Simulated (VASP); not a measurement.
Input of a VASP 6.6.1 run:

INCAR

```
PREC = Accurate
ENCUT = 600
EDIFF = 1E-6
ISMEAR = -1
SIGMA = 0.05
LREAL = False
LASPH = True
NELM = 120
ALGO = Normal
ISIF = 2
LWAVE = False
LCHARG = False
GGA = PS
NBANDS = 14
GGA_COMPAT = False
```

KPOINTS

```
Automatic mesh
0
Gamma
  10 10 10
```

File POSCAR:

```
TaC
1.0
    0.0000000000      2.2377222834      2.2377222834
    2.2377222834      0.0000000000      2.2377222834
    2.2377222834      2.2377222834      0.0000000000
Ta C
1 1
Direct
    0.0000000000      0.0000000000      0.0000000000
    0.5000000000      0.5000000000      0.5000000000
```

Potentials or basis: VASP PAW PBE potentials, release 64 (Ta_pv, C).

Run with:

```sh
$ cat potpaw_PBE.64/Ta_pv/POTCAR potpaw_PBE.64/C/POTCAR > POTCAR
$ mpirun -np 1 vasp_std > vasp.out
```

Question: Estimate the pressure.

Answer: -7.3 GPa.

Question: Estimate the band gap on the k mesh.

Answer: Zero (an odd number of electrons rules out a gap without spin polarisation).

Caveat: the cell stands under tension; the PAW data sets were made with another functional, which shifts forces and pressure a little; spin-orbit coupling is left out, which moves the levels of the heavy elements; an odd number of electrons without spin polarisation forces a metal; a magnetic or distorted state may lie lower.

Timing: the PBEsol single point behind this (2 atoms in its input) needed 28 s on one MPI rank of AMD EPYC 7R13 (Zen 3). The host was shared, so the time is rough.
